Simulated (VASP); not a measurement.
Input of a VASP 6.6.1 run:

INCAR

```
SYSTEM = RbSrCl3
PREC = Accurate
ENCUT = 500
EDIFF = 1E-6
ISMEAR = 0
SIGMA = 0.1
LREAL = .FALSE.
LASPH = .TRUE.
NELM = 120
ALGO = Normal
ISIF = 2
LWAVE = .FALSE.
LCHARG = .FALSE.
GGA = CA
NBANDS = 28
GGA_COMPAT = .FALSE.
```

File KPOINTS:

```
regular mesh
0
G
  4 4 4
  0 0 0
```

File POSCAR:

```
RbSrCl3
1.0
    5.6963040000      0.0000000000      0.0000000000
    0.0000000000      5.6963040000      0.0000000000
    0.0000000000      0.0000000000      5.6963040000
Rb Sr Cl
1 1 3
Direct
    0.5000000000      0.5000000000      0.5000000000
    0.0000000000      0.0000000000      0.0000000000
    0.5000000000      0.0000000000      0.0000000000
    0.0000000000      0.5000000000      0.0000000000
    0.0000000000      0.0000000000      0.5000000000
```

Potentials or basis: VASP PAW LDA potentials, release 64 (Rb_sv, Sr_sv, Cl).

Command:

```bash
$ cat potpaw_LDA.64/Rb_sv/POTCAR potpaw_LDA.64/Sr_sv/POTCAR potpaw_LDA.64/Cl/POTCAR > POTCAR
$ mpirun -np 1 vasp_std > vasp.out
```

Task: Predict the band gap on the k mesh.

Result: 4.22 eV (least direct gap 4.44 eV).

Task: What does it give for the pressure?

Result: -2.2 GPa.

A k mesh can miss the band edges.

Time and hardware: the LDA single point behind this (5 atoms in its input) took 56 s of wall time on one MPI rank of Intel Xeon Platinum 8259CL (Skylake/Cascade Lake). The host was shared with other jobs, which can slow a run.
